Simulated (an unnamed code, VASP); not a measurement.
# One calculation of AlB2N3, two programs

File POSCAR:

```
AlB2N3
1.0
   -1.3554213628      1.3554213628      5.9444961113
    1.3554213628     -1.3554213628      5.9444961113
    1.3554213628      1.3554213628     -5.9444961113
B N Al
2 3 1
Direct
    0.8244495004      0.8244495004      0.0000000000
    0.1755504996      0.1755504996      0.0000000000
    0.2500000000      0.7500000000      0.5000000000
    0.6022227784      0.1022227784      0.5000000000
    0.8977772216      0.3977772216      0.5000000000
    0.5000000000      0.5000000000      0.0000000000
```

Contents of INCAR.step1:

```
PREC = Accurate
ENCUT = 520
ISMEAR = 0
SIGMA = 0.01
LREAL = F
LASPH = T
NELM = 80
NBANDS = 21
GGA = PE
ALGO = Normal
EDIFF = 1E-4
LWAVE = T
LCHARG = F
```

The input INCAR.step2:

```
PREC = Accurate
ENCUT = 520
EDIFF = 1E-7
ISMEAR = 0
SIGMA = 0.01
LREAL = F
LASPH = T
NELM = 80
ALGO = Normal
ISIF = 2
LWAVE = F
LCHARG = F
METAGGA = R2SCAN
LMIXTAU = T
NBANDS = 21
ISTART = 1
```

KPOINTS

```
regular mesh
0
Gamma
  12 12 12
```

Input for the unnamed code:

```yaml
crystal:
  lattice:
    - [-1.3554213628, 1.3554213628, 5.9444961113]
    - [1.3554213628, -1.3554213628, 5.9444961113]
    - [1.3554213628, 1.3554213628, -5.9444961113]
  atoms:
    - { symbol: B, position: [0.8244495004, 0.8244495004, 0.0] }
    - { symbol: "N", position: [0.25, 0.75, 0.5] }
    - { symbol: B, position: [0.1755504996, 0.1755504996, 0.0] }
    - { symbol: "N", position: [0.6022227784, 0.1022227784, 0.5] }
    - { symbol: Al, position: [0.5, 0.5, 0.0] }
    - { symbol: "N", position: [0.8977772216, 0.3977772216, 0.5] }
kpoints:
  mp_grid: { grid: [12, 12, 12] }
  band_path:
    path:
      - [0.0, 0.0, 0.0]
      - [0.0, 0.0, 0.5]
      - [0.25, 0.25, 0.25]
      - [0.0, 0.5, 0.0]
      - [0.5, 0.5, -0.5]
      - [0.2629974623, 0.7370025377, -0.2629974623]
      - [-0.2629974623, 0.2629974623, 0.2629974623]
      - [-0.0259949246, 0.0259949246, 0.5]
      - [0.5, 0.5, -0.0259949246]
    npoints: 1
hamiltonian:
  xc: r2scan
scf:
  occupations: { method: fixed }
  n_extra_bands: 5
output:
  forces: true
  stress: true
  eigenvalues: true
```

Alike in both runs: task single point; functional r2SCAN; k mesh 12 × 12 × 12; no spin polarisation.

|  | VASP | unnamed code |
| --- | --- | --- |
| version | VASP 6.6.1 | unnamed code |
| potentials or method | VASP PAW PBE potentials, release 64 (B, N, Al) | plane waves, PAW |
| plane-wave cutoff (eV) | 520 | 500 |
| occupations | gaussian, width 0.01 eV | fixed |
| valence electrons in the cell | 24 | 24 |

|  | VASP | unnamed code | unnamed code less VASP |
| --- | --- | --- | --- |
| gap on the k mesh at the Fermi level (eV) | 3.82 | 3.83 | +0.015 |
| pressure (GPa) | 0.4 | 0.0 | -0.42 |
| rms of the force components (eV/Å) | 0.013 | 0.000 | -0.0131 |

VASP's potentials were made for PBE, not for r2SCAN.

Cost of the runs:

|  | unnamed code | VASP |
| --- | --- | --- |
| wall time | 22 s | not given |
| run on | 4 threads | 1 core |
| processor | Intel Xeon at 2.5 GHz (Skylake/Cascade Lake) | Intel Xeon 8259CL |
| launch command | `dft run input.yaml --threads 4 --pin off --max-ram 6451MiB --backend cpu --events-out ev --progress --plain --runs-dir out` | `mpirun -np 1 vasp_std > vasp.out` |

Each run was timed once on a shared host, so it is rough. A time includes anything else that the run computed. The unnamed code was a development build. These times show the scale of the cost.
